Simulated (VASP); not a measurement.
Ag3BiAs: relaxation of cell and atoms with PBE

Crystal: Ag3BiAs.

```
Ag Bi As
1.0
     4.91881    0.00000    0.00000
     0.00000    4.91881    0.00000
     0.00000    0.00000    4.91881
Ag Bi As
3 1 1
Direct
  0.50000 0.00000 0.00000
  0.00000 0.50000 0.00000
  0.00000 0.00000 0.50000
  0.00000 0.00000 0.00000
  0.50000 0.50000 0.50000
```

The cell was generated, and may not be a known phase.

```yaml
Program: VASP 6.6.1
Task: relaxation of cell and atoms
Functional: PBE
Potentials_or_basis: VASP PAW PBE potentials, release 64 (Ag, Bi_d, As)
Cutoff: 500 eV
k_mesh: 3 × 3 × 3
Occupations: gaussian, width 0.2 eV
Spin: no spin polarisation
Dipole_correction: no
Further_INCAR_settings: ALGO = Normal; EDIFF = 1e-07; IBRION = 2; EDIFFG = -0.08; NSW = 36; ISIF = 3
```

```
Relaxed volume                        : 30.60 Å³/atom
Relaxed cell                          : a = 5.349 Å, b = 5.349 Å, c = 5.349 Å, α = 90.00°, β = 90.00°, γ = 90.00°
Space group after relaxing (to 0.1 Å) : Pm-3m (No. 221)
Energy gained by relaxing             : 303.9 meV/atom
Ionic steps                           : 3
Pressure after relaxing               : 0.2 GPa
Band gap on the k mesh                : zero (an odd number of electrons rules out a gap without spin polarisation)
```

Step by step:
```
step  energy change (eV)  largest force (eV/Å)  pressure (GPa)  volume (Å³)
   1              0.0000                0.0000           18.12       119.01
   2             -1.3346                0.0000           -3.00       171.65
   3             -1.5194                0.0000            0.23       153.01
```

Final structure:
```
CELL_PARAMETERS angstrom
5.34857 0.00000 0.00000
0.00000 5.34857 0.00000
0.00000 0.00000 5.34857
ATOMIC_POSITIONS crystal
Ag 0.50000 0.00000 0.00000
Ag 0.00000 0.50000 0.00000
Ag 0.00000 0.00000 0.50000
Bi 0.00000 0.00000 0.00000
As 0.50000 0.50000 0.50000
```

Levels at points of the mesh, in eV from the Fermi level:
| k point | band 24 | band 25 | band 26 | band 27 | band 28 | band 29 |
| --- | --- | --- | --- | --- | --- | --- |
| (0.00, 0.00, 0.00) | -1.88 | -1.88 | 0.15 | 0.15 | 0.15 | 1.23 |

Wall time 67 s on 1 thread of Intel Xeon 8481C, with other jobs on the host, peak memory 0.21 GiB.

Caveat: the k points lie up to 0.39 Å⁻¹ apart in the final cell, too coarse for converged energies and pressures of a metal; the volume moved by over 15 % at a fixed basis, so the end points are rough; spin-orbit coupling is left out, which moves the levels of the heavy elements.
